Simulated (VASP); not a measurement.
A run of VASP 6.6.1 is set up as follows.

INCAR

```
PREC = Accurate ; ENCUT = 520
EDIFF = 1E-8 ; ISMEAR = -1
SIGMA = 0.08 ; LREAL = False
LASPH = True ; NELM = 100
ALGO = Normal ; ISIF = 2
LWAVE = False ; LCHARG = False
GGA = PE ; LEFG = True
NBANDS = 16
```

File KPOINTS:

```
regular mesh
0
Gamma
  12 12 12
```

POSCAR

```
AgCl
1.0
    0.0000000000      2.8264826772      2.7631259011
    2.8264826772      0.0000000000      2.7631259011
    2.8264826772      2.8264826772      0.0000000000
Ag Cl
1 1
Direct
    0.0000000000      0.0000000000      0.0000000000
    0.5000000000      0.5000000000      0.5000000000
```

Potentials or basis: VASP PAW PBE potentials, release 64 (Ag, Cl).

The run is started by

```console
$ cat potpaw_PBE.64/Ag/POTCAR potpaw_PBE.64/Cl/POTCAR > POTCAR
$ mpirun -np 1 vasp_std > vasp.out
```

Question: Predict the pressure.

Answer: -0.1 GPa.

Question: What does it give for the band gap on the k mesh?

Answer: 0.86 eV (least direct gap 2.98 eV).

Stress tensor (GPa, compression positive):
```
-0.17  0.00  0.00
 0.00 -0.17  0.00
 0.00  0.00  0.17
```

Caveat: without QUAD_EFG the Cq values of the log hold for a quadrupole moment of 1 mb, not for the nuclei. A k mesh can miss the band edges.

Time and hardware: the VASP run behind this (2 atoms in its input) took 59 s of wall time on one MPI rank of Intel Xeon 6975P-C (Granite Rapids). The host was shared with other jobs.
